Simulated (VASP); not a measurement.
# FeGe (P2_13) in VASP: notebook, part 2 of 2

VASP 6.6.1.

## 3. Single point, PBE, collinear spin, ferromagnetic start

This run uses another cell than the first one, of 12.89 Å³/atom.

Input file INCAR:

```
SYSTEM = FeGe
ALGO = Normal ; EDIFF = 1E-6
ENCUT = 520 ; GGA = PE
ISIF = 2 ; ISMEAR = 0
ISPIN = 2 ; LASPH = .True.
LCHARG = .True. ; LELF = .True.
LMAXMIX = 4 ; LORBIT = 11
LREAL = .False. ; LVHAR = .True.
LWAVE = .False. ; MAGMOM = 4 4 4 4 0 0 0 0
NBANDS = 58 ; NELM = 150
PREC = Accurate ; SIGMA = 0.1
```

Input file KPOINTS:

```
k-points
0
Gamma
  4 4 4
  0 0 0
```

Input file POSCAR:

```
FeGe
1.0
    4.6890001300      0.0000000000      0.0000000000
    0.0000000000      4.6890001300      0.0000000000
    0.0000000000      0.0000000000      4.6890001300
Fe Ge
4 4
Direct
    0.1350000000      0.1350000000      0.1350000000
    0.3650000000      0.8650000000      0.6350000000
    0.6350000000      0.3650000000      0.8650000000
    0.8650000000      0.6350000000      0.3650000000
    0.8420000000      0.8420000000      0.8420000000
    0.6580000000      0.1580000000      0.3420000000
    0.3420000000      0.6580000000      0.1580000000
    0.1580000000      0.3420000000      0.6580000000
```

Potentials or basis: VASP PAW PBE potentials, release 64 (Fe, Ge_d).

Launch:

```
$ cat potpaw_PBE.64/Fe/POTCAR potpaw_PBE.64/Ge_d/POTCAR > POTCAR
$ mpirun -np 1 vasp_std > vasp.out
```

OUTCAR:

```text
SYSTEM = FeGe
   EDIFF = 1E-6
   ENCUT = 520
   GGA = PE
   ISIF = 2
   ISMEAR = 0
   ISPIN = 2
   LASPH = .True.
   LORBIT = 11
   LREAL = .False.
   NELM = 150
   PREC = Accurate

 ion  position               nearest neighbor table
   1  0.135  0.135  0.135-   5 2.38   8 2.44   7 2.44   6 2.44   7 2.64   8 2.64   6 2.64   3 2.87
                             4 2.87   2 2.87   2 2.87   4 2.87   3 2.87
   2  0.365  0.865  0.635-   6 2.38   7 2.44   5 2.44   8 2.44   7 2.64   8 2.64   5 2.64   1 2.87
                             1 2.87   3 2.87   3 2.87   4 2.87   4 2.87
   3  0.635  0.365  0.865-   7 2.38   6 2.44   5 2.44   8 2.44   8 2.64   6 2.64   5 2.64   1 2.87
                             4 2.87   2 2.87   2 2.87   4 2.87   1 2.87
   4  0.865  0.635  0.365-   8 2.38   5 2.44   7 2.44   6 2.44   6 2.64   5 2.64   7 2.64   1 2.87
                             3 2.87   2 2.87   1 2.87   2 2.87   3 2.87
[... 1549 lines left out ...]
      0.74086      1.60364      3.08536         0.020124     -0.020124      0.020124
 -----------------------------------------------------------------------------------
    total drift:                               -0.000000      0.000000     -0.000000

  FREE ENERGIE OF THE ION-ELECTRON SYSTEM (eV)
  ---------------------------------------------------
  free  energy   TOTEN  =       -51.8310426629 eV

  energy  without entropy=      -51.7959274903  energy(sigma->0) =      -51.81348508

 total charge

# of ion       s       p       d       tot
------------------------------------------
    1        0.374   0.489   6.450   7.313
    2        0.374   0.489   6.450   7.313
    3        0.374   0.489   6.450   7.313
    4        0.374   0.489   6.450   7.313
    5        1.116   1.229  10.113  12.458
    6        1.116   1.229  10.113  12.458
    7        1.116   1.229  10.113  12.458
    8        1.116   1.229  10.113  12.458
--------------------------------------------------
tot          5.961   6.872  66.253  79.087

 magnetization (x)

# of ion       s       p       d       tot
------------------------------------------
    1       -0.000  -0.006   1.216   1.209
    2       -0.000  -0.006   1.216   1.209
    3       -0.000  -0.006   1.216   1.209
    4       -0.000  -0.006   1.216   1.209
    5       -0.012  -0.066  -0.006  -0.084
    6       -0.012  -0.066  -0.006  -0.084
    7       -0.012  -0.066  -0.006  -0.084
    8       -0.012  -0.066  -0.006  -0.084
--------------------------------------------------
tot         -0.048  -0.288   4.838   4.503
```

OSZICAR:

```text
N       E                     dE             d eps       ncg     rms          rms(c)
DAV:   1     0.969834995228E+03    0.96983E+03   -0.36207E+04  3020   0.402E+03
DAV:   2     0.155954995483E+03   -0.81388E+03   -0.76914E+03  2552   0.915E+02
DAV:   3    -0.376404062866E+02   -0.19360E+03   -0.18064E+03  2552   0.265E+02
DAV:   4    -0.547226317368E+02   -0.17082E+02   -0.16614E+02  3026   0.892E+01
DAV:   5    -0.551778258019E+02   -0.45519E+00   -0.45299E+00  2882   0.161E+01    0.280E+01
DAV:   6    -0.611391536227E+02   -0.59613E+01   -0.67588E+01  3146   0.750E+01    0.307E+01
DAV:   7    -0.516496448007E+02    0.94895E+01   -0.31342E+01  2956   0.568E+01    0.690E+00
DAV:   8    -0.519214481065E+02   -0.27180E+00   -0.30645E+00  2832   0.794E+00    0.360E+00
DAV:   9    -0.518433704052E+02    0.78078E-01   -0.23175E-01  3114   0.391E+00    0.144E+00
DAV:  10    -0.518326287435E+02    0.10742E-01   -0.26975E-02  3064   0.127E+00    0.483E-01
DAV:  11    -0.518310560887E+02    0.15727E-02   -0.40556E-03  3128   0.540E-01    0.148E-01
DAV:  12    -0.518310440487E+02    0.12040E-04   -0.77376E-04  3292   0.200E-01    0.688E-02
DAV:  13    -0.518310345532E+02    0.94955E-05   -0.72129E-05  3044   0.657E-02    0.352E-02
DAV:  14    -0.518310412483E+02   -0.66952E-05   -0.27731E-05  2612   0.322E-02    0.147E-02
DAV:  15    -0.518310424015E+02   -0.11531E-05   -0.32860E-06  2152   0.158E-02    0.584E-03
DAV:  16    -0.518310426629E+02   -0.26145E-06   -0.39260E-07  1334   0.465E-03
   1 F= -.51831043E+02 E0= -.51813485E+02  d E =-.351152E-01  mag=     4.3449
```

stdout:

```text
POSCAR found type information on POSCAR FeGe
 POSCAR found :  2 types and       8 ions
 scaLAPACK will be used
 LDA part: xc-table for (Slater+PW92), standard interpolation
 POSCAR, INCAR and KPOINTS ok, starting setup
 FFT: planning ... GRIDC
 FFT: planning ... GRID_SOFT
 FFT: planning ... GRID
 WAVECAR not read
 entering main loop
```

Wall time 1.7 min (1 thread of Intel Xeon 8481C, shared host); peak memory 0.29 GiB.

What came out:

| Property | Result |
| --- | --- |
| Free energy | -51.8310 eV |
| Pressure | -2.4 GPa |
| Largest force | 0.049 eV/Å |
| Net moment | 4.35 μB per cell |
| Site moments | Fe +1.21; Ge -0.08 μB |
| Valence electrons inside the program's atomic spheres | Fe 7.31; Ge 12.46 |

Forces in eV/Å, atoms in the order of the input:
```
Fe  -0.028 -0.028 -0.028
Fe   0.028  0.028 -0.028
Fe  -0.028  0.028  0.028
Fe   0.028 -0.028  0.028
Ge  -0.020 -0.020 -0.020
Ge   0.020  0.020 -0.020
Ge  -0.020  0.020  0.020
Ge   0.020 -0.020  0.020
```
